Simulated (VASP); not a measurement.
CoSi2 (fluorite type), 3 atoms in the cell. The structure is cubic, space group Fm-3m (No. 225). The conventional cell has a = 5.093 Å, b = 5.093 Å, c = 5.093 Å, α = 90.00°, β = 90.00°, γ = 90.00°. Within 2.9 Å of Co (site symmetry m-3m) lie 8 Si at 2.21 Å. Si (site symmetry -43m) has 4 Co at 2.21 Å and 6 Si at 2.55 Å within 2.9 Å. 

* Program: VASP 6.6.1
* Task: single point
* Functional: r2SCAN
* Potentials or basis: VASP PAW PBE potentials, release 64 (Co, Si)
* Cutoff: 660 eV
* k mesh: 11 × 11 × 11
* Occupations: fermi-dirac, width 0.05 eV
* Spin: no spin polarisation
* Dipole correction: no
* Further INCAR settings: ALGO = Normal; EDIFF = 1e-06; NBANDS = 16

Potentials or basis: VASP PAW PBE potentials, release 64 (Co, Si).

Run with:

```console
$ cat potpaw_PBE.64/Co/POTCAR potpaw_PBE.64/Si/POTCAR > POTCAR
$ cp INCAR.step1 INCAR
$ mpirun -np 1 vasp_std > vasp.out
$ cp INCAR.step2 INCAR
$ mpirun -np 1 vasp_std > vasp.out
```

Hardware: 1 thread of Intel Xeon 8481C, with other jobs on the host.

Task: How long does it take, and how much memory?

Result: It took 94 s on 1 thread of Intel Xeon 8481C, on a shared host, peak memory 0.2 GiB. Counts: k points 56.
